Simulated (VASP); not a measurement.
**SiC: single point with r2SCAN+rVV10**

The system is SiC.

```
CELL_PARAMETERS angstrom
0.00000 2.17900 2.17900
2.17900 0.00000 2.17900
2.17900 2.17900 0.00000
ATOMIC_POSITIONS crystal
Si 0.00000 0.00000 0.00000
C 0.25000 0.25000 0.25000
```

```
Program                : VASP 6.6.1
Task                   : single point
Functional             : r2SCAN
Dispersion             : rVV10
Potentials or basis    : VASP PAW PBE potentials, release 64 (Si, C)
Cutoff                 : 660 eV
k mesh                 : 8 × 8 × 8
Occupations            : gaussian, width 0.1 eV
Spin                   : no spin polarisation
Dipole correction      : no
Further INCAR settings : ALGO = Normal; EDIFF = 1e-06; NBANDS = 11
```

| Item | Value |
| --- | --- |
| Pressure | -1.2 GPa |
| Band gap on the k mesh | 1.69 eV (least direct gap 5.03 eV) |

Levels at points of the mesh, in eV from the valence-band top:
```tsv
k point	band 1	band 2	band 3	band 4	band 5	band 6	band 7	band 8
(0.00, 0.00, 0.00)	-16.19	0.00	0.00	0.00	6.81	7.84	7.84	7.84
(0.50, 0.00, 0.00)	-12.56	-8.83	-1.11	-1.11	5.97	7.73	7.73	10.92
(0.50, 0.50, 0.00)	-11.09	-8.06	-3.34	-3.34	1.69	4.79	15.12	15.12
```

It took 100 s on 1 thread of Intel Xeon 8481C, on a shared host, peak memory 0.25 GiB.

Caveat: the PAW data sets were made with another functional, which shifts forces and pressure a little. A k mesh can miss the band edges.
